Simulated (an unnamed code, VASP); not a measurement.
## SnO in VASP and in the unnamed code

```xyz
4
Lattice="3.7641 0.0000 0.0000 0.0000 3.7641 0.0000 0.0000 0.0000 4.6542" Properties=species:S:1:pos:R:3 pbc="T T T"
Sn    1.8820    0.0000    1.1466
Sn    0.0000    1.8820    3.5076
O     0.0000    0.0000    0.0000
O     1.8820    1.8820    0.0000
```

Alike in both runs: functional LDA; k mesh 6 × 6 × 6; no spin polarisation.

The unnamed code relaxed the structure, and its values are those at the end. VASP's run is a single point on that final structure, the one shown.

|  | VASP | unnamed code |
| --- | --- | --- |
| version | VASP 6.6.1 | unnamed code |
| potentials or method | VASP PAW LDA potentials, release 64 (Sn_d, O), cutoff 520 eV | plane waves, PAW |
| occupations | methfessel-paxton of order 1, width 0.01 eV | cold, width 0.01 eV |
| valence electrons in the cell | 40 | 40 |

VASP gave:

- pressure (GPa): 0.4
- rms of the force components (eV/Å): 0.046

Which values does the unnamed code return?

Pressure (GPa): 0.0; rms of the force components (eV/Å): 0.000.

LDA's correlation is that of Perdew and Zunger in VASP and of Perdew and Wang (1992) in the unnamed code.
